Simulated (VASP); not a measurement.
## NiO: single point with PBE

NiO:

```
CELL_PARAMETERS angstrom
0.00000 2.04332 2.04332
2.04332 0.00000 2.04332
2.04332 2.04332 0.00000
ATOMIC_POSITIONS crystal
Ni 0.00000 0.00000 0.00000
O 0.50000 0.50000 0.50000
```

* Program: VASP 6.6.1
* Task: single point
* Functional: PBE
* Potentials or basis: VASP PAW PBE potentials, release 64 (Ni_sv_GW, O_h)
* Cutoff: 1340 eV
* k mesh: 11 × 11 × 11
* Occupations: fermi-dirac, width 0.05 eV
* Spin: collinear spin, ferromagnetic start
* Starting moments: [1.0, 0.0] μB

* Pressure: 18.9 GPa
* Net moment: 1.52 μB per cell
* Site moments: Ni +1.27; O +0.17 μB
* Valence electrons inside the program's atomic spheres: Ni 16.23; O 3.35

Levels at points of the mesh, in eV from the Fermi level:
Spin up:
```
           k point  band 11  band 12  band 13  band 14  band 15  band 16
(0.00, 0.00, 0.00)    -2.80    -2.80    -2.80     1.75    17.83    19.22
```
Spin down:
```tsv
k point	band 9	band 10	band 11	band 12	band 13	band 14
(0.00, 0.00, 0.00)	-2.09	-2.09	-2.09	-0.90	-0.90	2.06
```

It took 3.8 min on 1 thread of Intel(R) Xeon(R) Platinum 8488C (Sapphire Rapids), on a shared host, peak memory 0.35 GiB.

Caveat: the cell stands under pressure; a cell with one magnetic atom can't hold antiferromagnetic order, which such compounds often take; semilocal functionals often make such compounds metallic where correlation or magnetic order opens a gap, which also shifts bond lengths. With open d or f shells a metallic result of PBE can be an artefact of self-interaction; +U or a hybrid may open a gap.
